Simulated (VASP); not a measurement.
# BC63 (a cell with a defect) in VASP: relaxation of the atoms with PBE

Aim: the relaxation of the atoms of BC63 (a cell with a defect) with PBE.

All numbers are computed with VASP 6.6.1; they aren't measurements. Logs are shortened: lines on timing, memory, paths and dates and some standing lists are left out, and cuts for length are marked.

### 1 The cell of the first run

The cell holds a defect, 64 atoms: a = 7.143 Å, b = 7.143 Å, c = 7.143 Å, α = 90.00°, β = 90.00°, γ = 90.00°.

### 2 Relaxation of the atoms, PBE

Input file INCAR:

```
PREC = Accurate
ENCUT = 520
EDIFF = 1E-6
ISMEAR = 0
SIGMA = 0.1
LREAL = Auto
LASPH = True
NELM = 100
ALGO = Normal
ISIF = 2
LWAVE = False
LCHARG = False
GGA = PE
IBRION = 2
NSW = 80
EDIFFG = -0.003
LUSENCCL = False
```

Input file KPOINTS:

```
regular mesh
0
Gamma
  2 2 2
```

Input file POSCAR:

```
BC63
1.0
    7.1433410209      0.0000000000      0.0000000000
    0.0000000000      7.1433410209      0.0000000000
    0.0000000000      0.0000000000      7.1433410209
B C
1 63
Direct
    0.0000000000      0.0000000000      0.0000000000
    0.0000000000      0.0000000000      0.5000000000
    0.0000000000      0.5000000000      0.0000000000
    0.0000000000      0.5000000000      0.5000000000
    0.5000000000      0.0000000000      0.0000000000
    0.5000000000      0.0000000000      0.5000000000
    0.5000000000      0.5000000000      0.0000000000
    0.5000000000      0.5000000000      0.5000000000
    0.0000000000      0.2500000000      0.2500000000
    0.0000000000      0.2500000000      0.7500000000
    0.0000000000      0.7500000000      0.2500000000
    0.0000000000      0.7500000000      0.7500000000
    0.5000000000      0.2500000000      0.2500000000
    0.5000000000      0.2500000000      0.7500000000
    0.5000000000      0.7500000000      0.2500000000
    0.5000000000      0.7500000000      0.7500000000
    0.2500000000      0.0000000000      0.2500000000
    0.2500000000      0.0000000000      0.7500000000
    0.2500000000      0.5000000000      0.2500000000
    0.2500000000      0.5000000000      0.7500000000
    0.7500000000      0.0000000000      0.2500000000
    0.7500000000      0.0000000000      0.7500000000
    0.7500000000      0.5000000000      0.2500000000
    0.7500000000      0.5000000000      0.7500000000
    0.2500000000      0.2500000000      0.0000000000
    0.2500000000      0.2500000000      0.5000000000
    0.2500000000      0.7500000000      0.0000000000
    0.2500000000      0.7500000000      0.5000000000
    0.7500000000      0.2500000000      0.0000000000
    0.7500000000      0.2500000000      0.5000000000
    0.7500000000      0.7500000000      0.0000000000
    0.7500000000      0.7500000000      0.5000000000
    0.1250000000      0.1250000000      0.1250000000
    0.1250000000      0.1250000000      0.6250000000
    0.1250000000      0.6250000000      0.1250000000
    0.1250000000      0.6250000000      0.6250000000
    0.6250000000      0.1250000000      0.1250000000
    0.6250000000      0.1250000000      0.6250000000
    0.6250000000      0.6250000000      0.1250000000
    0.6250000000      0.6250000000      0.6250000000
    0.1250000000      0.3750000000      0.3750000000
    0.1250000000      0.3750000000      0.8750000000
    0.1250000000      0.8750000000      0.3750000000
    0.1250000000      0.8750000000      0.8750000000
    0.6250000000      0.3750000000      0.3750000000
    0.6250000000      0.3750000000      0.8750000000
    0.6250000000      0.8750000000      0.3750000000
    0.6250000000      0.8750000000      0.8750000000
    0.3750000000      0.1250000000      0.3750000000
    0.3750000000      0.1250000000      0.8750000000
    0.3750000000      0.6250000000      0.3750000000
    0.3750000000      0.6250000000      0.8750000000
    0.8750000000      0.1250000000      0.3750000000
    0.8750000000      0.1250000000      0.8750000000
    0.8750000000      0.6250000000      0.3750000000
    0.8750000000      0.6250000000      0.8750000000
    0.3750000000      0.3750000000      0.1250000000
    0.3750000000      0.3750000000      0.6250000000
    0.3750000000      0.8750000000      0.1250000000
    0.3750000000      0.8750000000      0.6250000000
    0.8750000000      0.3750000000      0.1250000000
    0.8750000000      0.3750000000      0.6250000000
    0.8750000000      0.8750000000      0.1250000000
    0.8750000000      0.8750000000      0.6250000000
```

Potentials or basis: VASP PAW PBE potentials, release 64 (B, C).

The run is started by

```sh
$ cat potpaw_PBE.64/B/POTCAR potpaw_PBE.64/C/POTCAR > POTCAR
$ mpirun -np 1 vasp_std > vasp.out
```

OUTCAR:

```text
PREC = Accurate
   ENCUT = 520
   EDIFF = 1E-6
   ISMEAR = 0
   LREAL = Auto
   LASPH = True
   NELM = 100
   ISIF = 2
   GGA = PE
   IBRION = 2
   NSW = 80
   EDIFFG = -0.003

 ion  position               nearest neighbor table
   1  0.000  0.000  0.000-  33 1.55  44 1.55  54 1.55  63 1.55
   2  0.000  0.000  0.500-  34 1.55  43 1.55  53 1.55  64 1.55
   3  0.000  0.500  0.000-  35 1.55  42 1.55  56 1.55  61 1.55
   4  0.000  0.500  0.500-  36 1.55  41 1.55  55 1.55  62 1.55
   5  0.500  0.000  0.000-  37 1.55  48 1.55  50 1.55  59 1.55
   6  0.500  0.000  0.500-  38 1.55  47 1.55  49 1.55  60 1.55
[... 56 lines left out ...]
  63  0.875  0.875  0.125-   1 1.55  11 1.55  21 1.55  31 1.55
  64  0.875  0.875  0.625-   2 1.55  12 1.55  22 1.55  32 1.55

  LATTYP: Found a simple cubic cell.
 ALAT       =     7.1433410209

  Lattice vectors:

 A1 = (   7.1433410209,   0.0000000000,   0.0000000000)
 A2 = (   0.0000000000,   7.1433410209,   0.0000000000)
 A3 = (   0.0000000000,   0.0000000000,   7.1433410209)

Analysis of symmetry for initial positions (statically):
=====================================================================
 Subroutine PRICEL returns:
 Original cell was already a primitive cell.

 Routine SETGRP: Setting up the symmetry group for a
 simple cubic supercell.

 Subroutine GETGRP returns: Found 24 space group operations
 (whereof 24 operations were pure point group operations)
 out of a pool of 48 trial point group operations.

The static configuration has the point symmetry T_d .

Analysis of symmetry for dynamics (positions and initial velocities):
=====================================================================
 Subroutine PRICEL returns:
 Original cell was already a primitive cell.

 Routine SETGRP: Setting up the symmetry group for a
 simple cubic supercell.

 Subroutine GETGRP returns: Found 24 space group operations
 (whereof 24 operations were pure point group operations)
 out of a pool of 48 trial point group operations.

The dynamic configuration has the point symmetry T_d .

 Subroutine INISYM returns: Found 24 space group operations
 (whereof 24 operations are pure point group operations),
 and found     1 'primitive' translations

----------------------------------------------------------------------------------------

                                     Primitive cell

  volume of cell :     364.5056

  direct lattice vectors                    reciprocal lattice vectors
     7.143341021  0.000000000  0.000000000     0.139990517  0.000000000  0.000000000
     0.000000000  7.143341021  0.000000000     0.000000000  0.139990517  0.000000000
     0.000000000  0.000000000  7.143341021     0.000000000  0.000000000  0.139990517

  length of vectors
     7.143341021  7.143341021  7.143341021     0.139990517  0.139990517  0.139990517

  position of ions in fractional coordinates (direct lattice)
     0.000000000  0.000000000  0.000000000
     0.000000000  0.000000000  0.500000000
     0.000000000  0.500000000  0.000000000
     0.000000000  0.500000000  0.500000000
     0.500000000  0.000000000  0.000000000
     0.500000000  0.000000000  0.500000000
[... 56 lines left out ...]
     0.875000000  0.875000000  0.125000000
     0.875000000  0.875000000  0.625000000

  ion indices of the primitive-cell ions
   primitive index   ion index
                 1           1
                 2           2
                 3           3
                 4           4
                 5           5
                 6           6
[... 56 lines left out ...]
                63          63
                64          64

----------------------------------------------------------------------------------------

 KPOINTS: regular mesh

Automatic generation of k-mesh.
 Grid dimensions read from file:
 generate k-points for:    2    2    2

 Generating k-lattice:

  Cartesian coordinates                     Fractional coordinates (reciprocal lattice)
     0.069995258  0.000000000  0.000000000     0.500000000  0.000000000  0.000000000
     0.000000000  0.069995258  0.000000000     0.000000000  0.500000000  0.000000000
     0.000000000  0.000000000  0.069995258     0.000000000  0.000000000  0.500000000

  Length of vectors
     0.069995258  0.069995258  0.069995258

  Shift w.r.t. Gamma in fractional coordinates (k-lattice)
     0.000000000  0.000000000  0.000000000

 Subroutine IBZKPT returns following result:
 ===========================================

 Found      4 irreducible k-points:

 Following reciprocal coordinates:
            Coordinates               Weight
  0.000000  0.000000  0.000000      1.000000
  0.500000  0.000000  0.000000      3.000000
  0.500000  0.500000  0.000000      3.000000
  0.500000  0.500000  0.500000      1.000000
   k-points           NKPTS =      4   k-points in BZ     NKDIM =      4   number of bands    NBANDS=    160
   number of dos      NEDOS =    301   number of ions     NIONS =     64
   total plane-waves  NPLWV = 157464
   dimension x,y,z NGX =    54 NGY =   54 NGZ =   54
   dimension x,y,z NGXF=   108 NGYF=  108 NGZF=  108
   ions per type =               1  63
   NGX,Y,Z   is equivalent  to a cutoff of  12.57, 12.57, 12.57 a.u.
   NGXF,Y,Z  is equivalent  to a cutoff of  25.13, 25.13, 25.13 a.u.
 SYSTEM =  unknown system
   PREC   = accura    normal or accurate (medium, high low for compatibility)
   ISTART =      0    job   : 0-new  1-cont  2-samecut
   ICHARG =      2    charge: 1-file 2-atom 10-const
   ISPIN  =      1    spin polarized calculation?
   LNONCOLLINEAR =      F non collinear calculations
   LSORBIT =      F    spin-orbit coupling
   LASPH  =      T    aspherical Exc in radial PAW
   ENCUT  =  520.0 eV  38.22 Ry    6.18 a.u.  13.28 13.28 13.28*2*pi/ulx,y,z
   NELM   =    100;   NELMIN=  2; NELMDL= -5     # of ELM steps
   EDIFF  = 0.1E-05   stopping-criterion for ELM
   LREAL  =      T    real-space projection
   EDIFFG = -.3E-02   stopping-criterion for IOM
   NSW    =     80    number of steps for IOM
   IBRION =      2    ionic relax: 0-MD 1-quasi-New 2-CG
   NFREE  =      1    steps in history (QN), initial steepest desc. (CG)
   ISIF   =      2    stress and relaxation
   ISYM   =      2    0-nonsym 1-usesym 2-fastsym
   POTIM  = 0.5000    time-step for ionic-motion
   TEBEG  =    0.0;   TEEND  =   0.0 temperature during run
   PSTRESS=    0.0 pullay stress
   NELECT =     255.0000    total number of electrons
   NUPDOWN=      -1.0000    fix difference up-down
   EMIN   =  10.00;   EMAX   =-10.00  energy-range for DOS
   EFERMI =   0.00;   METHOD = LEGACY
   ISMEAR =     0;   SIGMA  =   0.10  broadening in eV -4-tet -1-fermi 0-gaus
   EFERMI_NEDOS =   21; number of points for ismear=-14 and -15
   IALGO  =     38    algorithm
   IMIX   =      4    mixing-type and parameters
     AMIX     =   0.40;   BMIX     =  1.00
     AMIX_MAG =   1.60;   BMIX_MAG =  1.00
  volume/ion in A,a.u.               =       5.70        38.43
  Fermi-wavevector in a.u.,A,eV,Ry     =   1.453294  2.746328 28.736371  2.112064
  Thomas-Fermi vector in A             =   2.570577
   LORBIT       =      0    0 simple, 1 ext, 2 COOP (PROOUT), +10 PAW based schemes
   GGA     = PE    functional components
   LHFCALC =     F    Hartree Fock is set to
   AEXX    =    0.0000 exact exchange contribution
   IVDW    =     0    specifies the selected vdW correction
   LEPSILON=     F    determine dielectric tensor
   LRPA    =     F    only Hartree local field effects (RPA)
 conjugate gradient relaxation of ions
 non-spin polarized calculation
 Gauss-broadening in eV      SIGMA  =   0.10
  energy-cutoff  :      520.00
  volume of cell :      364.51
 maximum number of plane-waves:      9890
 NGX is ok and might be reduce to    54

--------------------------------------- Ionic step        1  -------------------------------------------

 number of electron     254.9999987 magnetization

 Free energy of the ion-electron system (eV)
  ---------------------------------------------------
  ext. energy  EPLUGINS =         0.00000000
  ---------------------------------------------------
  free energy    TOTEN  =      -578.34247335 eV

  energy without entropy =     -578.31597265  energy(sigma->0) =     -578.32922300

------------------------ aborting loop because EDIFF is reached ----------------------------------------

  FORCE on cell =-STRESS in cart. coord.  units (eV):
  Direction    XX          YY          ZZ          XY          YZ          ZX
  --------------------------------------------------------------------------------------
  -------------------------------------------------------------------------------------
  Total        6.0146992      6.0146992      6.0146992     -0.0000000     -0.0000000     -0.0000000
  in kB       26.4374975     26.4374975     26.4374975     -0.0000000     -0.0000000     -0.0000000
  external PRESSURE =      26.4374975 kB  Pullay stress =       0.0000000 kB
[... 275 lines left out ...]
  FREE ENERGIE OF THE ION-ELECTRON SYSTEM (eV)
  ---------------------------------------------------
  free  energy   TOTEN  =      -578.4808094179 eV

  energy  without entropy=     -578.4543087237  energy(sigma->0) =     -578.46755907

[... ionic steps 4 to 8 ...]

--------------------------------------- Ionic step        9  -------------------------------------------

 number of electron     254.9999985 magnetization

------------------------ aborting loop because EDIFF is reached ----------------------------------------
[... 191 lines left out ...]
--------------------------------------- Ionic step       11  -------------------------------------------

 number of electron     254.9999985 magnetization

 Free energy of the ion-electron system (eV)
  ---------------------------------------------------
  ext. energy  EPLUGINS =         0.00000000
  ---------------------------------------------------
  free energy    TOTEN  =      -578.49429190 eV

  energy without entropy =     -578.46779121  energy(sigma->0) =     -578.48104156

 E-fermi :   9.2977     XC(G=0): -13.2244

 val. band max:        9.2293363525   @ k =   0.5000   0.5000   0.0000
 cond. band min:       9.7897178180   @ k =   0.0000   0.0000   0.0000
 fundamental gap:      0.5603814655
 Fermi energy:         9.2977433875

 k-point     1 :       0.0000    0.0000    0.0000
  band No.  band energies     occupation
      1     -11.7929      2.00000
      2      -9.6013      2.00000
      3      -9.6013      2.00000
      4      -9.5385      2.00000
      5      -9.5385      2.00000
      6      -9.5385      2.00000
[... 557 lines left out ...]
    138      15.6233      0.00000
    139      15.6233      0.00000
 [bands above 139 left out]

------------------------ aborting loop because EDIFF is reached ----------------------------------------

  FORCE on cell =-STRESS in cart. coord.  units (eV):
  Direction    XX          YY          ZZ          XY          YZ          ZX
  --------------------------------------------------------------------------------------
  -------------------------------------------------------------------------------------
  Total        6.0916799      6.0916799      6.0916799     -0.0000000     -0.0000000      0.0000000
  in kB       26.7758649     26.7758649     26.7758649     -0.0000000     -0.0000000      0.0000000
  external PRESSURE =      26.7758649 kB  Pullay stress =       0.0000000 kB
[... 79 lines left out ...]
  FREE ENERGIE OF THE ION-ELECTRON SYSTEM (eV)
  ---------------------------------------------------
  free  energy   TOTEN  =      -578.4942919043 eV

  energy  without entropy=     -578.4677912101  energy(sigma->0) =     -578.48104156

 reached required accuracy - stopping structural energy minimisation
```

Wall time 14 min (1 × NVIDIA H100 80GB with 1 thread of AMD EPYC 7R13 (Zen 3), shared host); peak memory 1.5 GiB.

Results:

```yaml
Free_energy: -578.4943 eV
Energy_gained_by_relaxing: 2.4 meV/atom
Ionic_steps: 11
Pressure_after_relaxing: 2.7 GPa
Band_gap_on_the_k_mesh: zero (an odd number of electrons rules out a gap without spin polarisation)
```

Forces on the atoms (eV/Å):
```
B    0.000  0.000  0.000
C    0.000  0.000  0.000
C    0.000  0.000  0.000
C    0.000  0.000  0.000
C    0.000  0.000  0.000
C    0.000  0.000  0.000
C    0.000  0.000  0.000
C    0.000  0.000  0.000
C   -0.002  0.000  0.000
C    0.002  0.000  0.000
C    0.002  0.000  0.000
C   -0.002  0.000  0.000
C    0.001  0.000  0.000
C   -0.001  0.000  0.000
C   -0.001  0.000  0.000
C    0.001  0.000  0.000
C    0.000 -0.002  0.000
C    0.000  0.002  0.000
C    0.000  0.001  0.000
C    0.000 -0.001  0.000
C    0.000  0.002  0.000
C    0.000 -0.002  0.000
C    0.000 -0.001  0.000
C    0.000  0.001  0.000
C    0.000  0.000 -0.002
C    0.000  0.000  0.001
C    0.000  0.000  0.002
C    0.000  0.000 -0.001
C    0.000  0.000  0.002
C    0.000  0.000 -0.001
C    0.000  0.000 -0.002
C    0.000  0.000  0.001
C    0.000  0.000  0.000
C    0.001  0.001  0.000
C    0.001  0.000  0.001
C    0.000  0.000  0.000
C    0.000  0.001  0.001
C    0.000  0.000  0.000
C    0.000  0.000  0.000
C   -0.001 -0.001 -0.001
C    0.000  0.000  0.000
C    0.001  0.000 -0.001
C    0.001 -0.001  0.000
C    0.000  0.000  0.000
C   -0.001  0.001  0.001
C    0.000  0.000  0.000
C    0.000  0.000  0.000
C    0.000 -0.001 -0.001
C    0.000  0.000  0.000
C    0.000  0.001 -0.001
C    0.001 -0.001  0.001
C    0.000  0.000  0.000
C   -0.001  0.001  0.000
C    0.000  0.000  0.000
C    0.000  0.000  0.000
C   -0.001  0.000 -0.001
C    0.000  0.000  0.000
C    0.001  0.001 -0.001
C    0.000 -0.001  0.001
C    0.000  0.000  0.000
C   -0.001  0.000  0.001
C    0.000  0.000  0.000
C    0.000  0.000  0.000
C   -0.001 -0.001  0.000
```

The path:
```
step  energy change (eV)  largest force (eV/Å)  pressure (GPa)
   1              0.0000                1.7459            2.64
   2              0.0719                2.0466            2.85
   3             -0.1383                0.2541            2.66
   4             -0.1411                0.2360            2.67
   5             -0.1506                0.0638            2.70
   6             -0.1513                0.0446            2.67
   7             -0.1517                0.0219            2.68
   8             -0.1517                0.0310            2.68
   9             -0.1518                0.0090            2.68
  10             -0.1518                0.0031            2.68
  11             -0.1518                0.0023            2.68
```

Final structure:
```
CELL_PARAMETERS angstrom
7.14334 0.00000 0.00000
0.00000 7.14334 0.00000
0.00000 0.00000 7.14334
ATOMIC_POSITIONS crystal
B 0.00000 0.00000 0.00000
C 0.00000 0.00000 0.50000
C 0.00000 0.50000 0.00000
C 0.00000 0.50000 0.50000
C 0.50000 0.00000 0.00000
C 0.50000 0.00000 0.50000
C 0.50000 0.50000 0.00000
C 0.50000 0.50000 0.50000
C 0.00092 0.25051 0.25051
C 0.99908 0.25051 0.74949
C 0.99908 0.74949 0.25051
C 0.00092 0.74949 0.74949
C 0.50010 0.24990 0.24990
C 0.49990 0.24990 0.75010
C 0.49990 0.75010 0.24990
C 0.50010 0.75010 0.75010
C 0.25051 0.00092 0.25051
C 0.25051 0.99908 0.74949
C 0.24990 0.50010 0.24990
C 0.24990 0.49990 0.75010
C 0.74949 0.99908 0.25051
C 0.74949 0.00092 0.74949
C 0.75010 0.49990 0.24990
C 0.75010 0.50010 0.75010
C 0.25051 0.25051 0.00092
C 0.24990 0.24990 0.50010
C 0.25051 0.74949 0.99908
C 0.24990 0.75010 0.49990
C 0.74949 0.25051 0.99908
C 0.75010 0.24990 0.49990
C 0.74949 0.74949 0.00092
C 0.75010 0.75010 0.50010
C 0.12827 0.12827 0.12827
C 0.12480 0.12480 0.62525
C 0.12480 0.62525 0.12480
C 0.12481 0.62438 0.62438
C 0.62525 0.12480 0.12480
C 0.62438 0.12481 0.62438
C 0.62438 0.62438 0.12481
C 0.62515 0.62515 0.62515
C 0.12481 0.37562 0.37562
C 0.12480 0.37475 0.87520
C 0.12480 0.87520 0.37475
C 0.12827 0.87173 0.87173
C 0.62515 0.37485 0.37485
C 0.62438 0.37562 0.87519
C 0.62438 0.87519 0.37562
C 0.62525 0.87520 0.87520
C 0.37562 0.12481 0.37562
C 0.37475 0.12480 0.87520
C 0.37485 0.62515 0.37485
C 0.37562 0.62438 0.87519
C 0.87520 0.12480 0.37475
C 0.87173 0.12827 0.87173
C 0.87519 0.62438 0.37562
C 0.87520 0.62525 0.87520
C 0.37562 0.37562 0.12481
C 0.37485 0.37485 0.62515
C 0.37475 0.87520 0.12480
C 0.37562 0.87519 0.62438
C 0.87520 0.37475 0.12480
C 0.87519 0.37562 0.62438
C 0.87173 0.87173 0.12827
C 0.87520 0.87520 0.62525
```

Caveat: the k points lie up to 0.44 Å⁻¹ apart, too coarse for converged energies and pressures of a metal; an odd number of electrons without spin polarisation forces a metal; a magnetic or distorted state may lie lower.

The gap in the log of VASP goes by the Fermi energy; the results here count the filled bands.